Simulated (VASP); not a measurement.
# ZnNi (P4/mmm) in VASP: single point with LDA

Aim: the single point of ZnNi with LDA.

Everything below comes from runs of VASP 6.6.1. Logs are shortened: lines on timing, memory, paths and dates and some standing lists are left out, and cuts for length are marked.

## (1) The cell of the first run

The structure is tetragonal, space group P4/mmm (No. 123). The conventional cell has a = 2.938 Å, b = 2.938 Å, c = 2.850 Å, α = 90.00°, β = 90.00°, γ = 90.00°. Zn (site symmetry 4/mmm) has 8 Ni at 2.52 Å and 6 Zn at 2.85 to 2.94 Å within 3.3 Å. Within 3.3 Å of Ni (site symmetry 4/mmm) lie 8 Zn at 2.52 Å and 6 Ni at 2.85 to 2.94 Å.

## (2) Single point, LDA, collinear spin, ferromagnetic start (stretched by -2 % along [0.0, 0.0, 1.0] at fixed volume)

The input, INCAR:

```
  ALGO = Normal
  EDIFF = 1E-6
  ENCUT = 600
  GGA = CA
  GGA_COMPAT = False
  ISIF = 2
  ISMEAR = -1
  ISPIN = 2
  LASPH = True
  LCHARG = False
  LMAXMIX = 4
  LORBIT = 11
  LREAL = False
  LWAVE = False
  MAGMOM = 0 1.5
  NBANDS = 22
  NELM = 200
  PREC = Accurate
  SIGMA = 0.025
```

The input, KPOINTS:

```
k-points
0
Gamma
  8 8 9
```

The input, POSCAR:

```
ZnNi
1.0
    2.9378266455      0.0000000000      0.0000000000
    0.0000000000      2.9378266455      0.0000000000
    0.0000000000      0.0000000000      2.8501340000
Zn Ni
1 1
Direct
    0.5000000000      0.5000000000      0.5000000000
    0.0000000000      0.0000000000      0.0000000000
```

Potentials or basis: VASP PAW LDA potentials, release 64 (Zn, Ni).

Command:

```
cat potpaw_LDA.64/Zn/POTCAR potpaw_LDA.64/Ni/POTCAR > POTCAR
mpirun -np 1 vasp_std > vasp.out
```

OUTCAR:

```text
EDIFF = 1E-6
   ENCUT = 600
   GGA = CA
   ISIF = 2
   ISMEAR = -1
   ISPIN = 2
   LASPH = True
   LORBIT = 11
   LREAL = False
   NELM = 200
   PREC = Accurate

 ion  position               nearest neighbor table
   1  0.500  0.500  0.500-   2 2.52   2 2.52   2 2.52   2 2.52   2 2.52   2 2.52   2 2.52   2 2.52

   2  0.000  0.000  0.000-   1 2.52   1 2.52   1 2.52   1 2.52   1 2.52   1 2.52   1 2.52   1 2.52

  LATTYP: Found a simple tetragonal cell.
 ALAT       =     2.9378266455
 C/A-ratio  =     0.9701505037

  Lattice vectors:

 A1 = (   2.9378266455,   0.0000000000,   0.0000000000)
 A2 = (   0.0000000000,   2.9378266455,   0.0000000000)
 A3 = (   0.0000000000,   0.0000000000,   2.8501340000)

Analysis of symmetry for initial positions (statically):
=====================================================================
 Subroutine PRICEL returns:
 Original cell was already a primitive cell.

 Routine SETGRP: Setting up the symmetry group for a
 simple tetragonal supercell.

 Subroutine GETGRP returns: Found 16 space group operations
 (whereof 16 operations were pure point group operations)
 out of a pool of 16 trial point group operations.

The static configuration has the point symmetry D_4h.

Analysis of symmetry for dynamics (positions and initial velocities):
=====================================================================
 Subroutine PRICEL returns:
 Original cell was already a primitive cell.

 Routine SETGRP: Setting up the symmetry group for a
 simple tetragonal supercell.

 Subroutine GETGRP returns: Found 16 space group operations
 (whereof 16 operations were pure point group operations)
 out of a pool of 16 trial point group operations.

The dynamic configuration has the point symmetry D_4h.

Analysis of structural, dynamic, and magnetic symmetry:
=====================================================================
 Subroutine PRICEL returns:
 Original cell was already a primitive cell.

 Routine SETGRP: Setting up the symmetry group for a
 simple tetragonal supercell.

 Subroutine GETGRP returns: Found 16 space group operations
 (whereof 16 operations were pure point group operations)
 out of a pool of 16 trial point group operations.

The overall configuration has the point symmetry D_4h.

 Subroutine INISYM returns: Found 16 space group operations
 (whereof 16 operations are pure point group operations),
[... 115 lines left out ...]
     AMIX     =   0.40;   BMIX     =  1.00
     AMIX_MAG =   1.60;   BMIX_MAG =  1.00
  volume/ion in A,a.u.               =      12.30        83.00
  Fermi-wavevector in a.u.,A,eV,Ry     =   1.577284  2.980634 33.848905  2.487824
  Thomas-Fermi vector in A             =   2.677989
   LORBIT       =     11    0 simple, 1 ext, 2 COOP (PROOUT), +10 PAW based schemes
   GGA     = CA    functional components
   LHFCALC =     F    Hartree Fock is set to
   AEXX    =    0.0000 exact exchange contribution
   IVDW    =     0    specifies the selected vdW correction
   LEPSILON=     F    determine dielectric tensor
   LRPA    =     F    only Hartree local field effects (RPA)
 spin polarized calculation
  energy-cutoff  :      600.00
  volume of cell :       24.60
 maximum number of plane-waves:       836
 NGX is ok and might be reduce to    24

 number of electron      22.0000001 magnetization      -0.0008813

 number of electron      22.0000001 magnetization       0.0003954

 Free energy of the ion-electron system (eV)
  ---------------------------------------------------
  ext. energy  EPLUGINS =         0.00000000
  ---------------------------------------------------
  free energy    TOTEN  =        -8.91271799 eV

  energy without entropy =       -8.91084938  energy(sigma->0) =       -8.91178368

 E-fermi :   5.6305     XC(G=0): -12.9679

 val. band max:        5.5891465104   @ k =   0.5000   0.1250   0.3333
 cond. band min:       5.6433511242   @ k =   0.3750   0.0000   0.4444
 fundamental gap:      0.0542046138
 Fermi energy:         5.6305026308

 spin component 1

 k-point     1 :       0.0000    0.0000    0.0000
  band No.  band energies     occupation
      1      -4.2702      1.00000
      2      -1.9381      1.00000
      3      -1.9125      1.00000
      4      -1.2160      1.00000
      5      -1.1747      1.00000
      6      -1.1747      1.00000
[... 589 lines left out ...]
     21      30.1319      0.00000
     22      31.4620      0.00000

 [... further k-points ...]

 spin component 2

 k-point     1 :       0.0000    0.0000    0.0000
  band No.  band energies     occupation
      1      -4.2702      1.00000
      2      -1.9379      1.00000
      3      -1.9124      1.00000
      4      -1.2159      1.00000
      5      -1.1745      1.00000
      6      -1.1745      1.00000
[... 589 lines left out ...]
     21      30.1320      0.00000
     22      31.4622      0.00000

 [... further k-points ...]

------------------------ aborting loop because EDIFF is reached ----------------------------------------

  FORCE on cell =-STRESS in cart. coord.  units (eV):
  Direction    XX          YY          ZZ          XY          YZ          ZX
  --------------------------------------------------------------------------------------
  -------------------------------------------------------------------------------------
  Total       -2.2285577     -2.2285577     -2.5459498      0.0000000     -0.0000000      0.0000000
  in kB     -145.1499385   -145.1499385   -165.8222506      0.0000000     -0.0000000      0.0000000
  external PRESSURE =    -152.0407092 kB  Pullay stress =       0.0000000 kB

 VOLUME and BASIS-vectors are now :
 -----------------------------------------------------------------------------
  energy-cutoff  :      600.00
  volume of cell :       24.60
      direct lattice vectors                 reciprocal lattice vectors
     2.937826645  0.000000000  0.000000000     0.340387681  0.000000000  0.000000000
     0.000000000  2.937826645  0.000000000     0.000000000  0.340387681  0.000000000
     0.000000000  0.000000000  2.850134000     0.000000000  0.000000000  0.350860696

 POSITION                                       TOTAL-FORCE (eV/Angst)
 -----------------------------------------------------------------------------------
      1.46891      1.46891      1.42507         0.000000      0.000000      0.000000
      0.00000      0.00000      0.00000         0.000000      0.000000      0.000000
 -----------------------------------------------------------------------------------
    total drift:                                0.000000      0.000000     -0.000000

  FREE ENERGIE OF THE ION-ELECTRON SYSTEM (eV)
  ---------------------------------------------------
  free  energy   TOTEN  =        -8.9127179853 eV

  energy  without entropy=       -8.9108493778  energy(sigma->0) =       -8.91178368

 total charge

# of ion       s       p       d       tot
------------------------------------------
    1        0.607   0.538   9.747  10.892
    2        0.415   0.404   8.442   9.260
--------------------------------------------------
tot          1.021   0.942  18.188  20.152

 magnetization (x)

# of ion       s       p       d       tot
------------------------------------------
    1       -0.000  -0.000   0.000  -0.000
    2       -0.000   0.000   0.000   0.000
--------------------------------------------------
tot         -0.000  -0.000   0.000   0.000
```

stdout:

```text
POSCAR found type information on POSCAR ZnNi
 POSCAR found :  2 types and       2 ions
 scaLAPACK will be used
 LDA part: xc-table for (Slater(with rela. corr.)+CA(PZ))
 , standard interpolation
 POSCAR, INCAR and KPOINTS ok, starting setup
 FFT: planning ... GRIDC
 FFT: planning ... GRID_SOFT
 FFT: planning ... GRID
 WAVECAR not read
 entering main loop
```

Run time: 78 s. Hardware: 1 thread of Intel Xeon 8481C, shared host; peak memory 0.19 GiB.

Results:

| Property | Result |
| --- | --- |
| Free energy | -8.9127 eV |
| Pressure | -15.2 GPa |
| Band gap on the k mesh | zero (filled and empty bands overlap) |
| Net moment | 0.00 μB per cell |
| Valence electrons inside the program's atomic spheres | Zn 10.89; Ni 9.26 |

Caveat: the cell stands under tension; the moments typed at the start vanished in this run.

The gap in the log of VASP goes by the Fermi energy; the results here count the filled bands.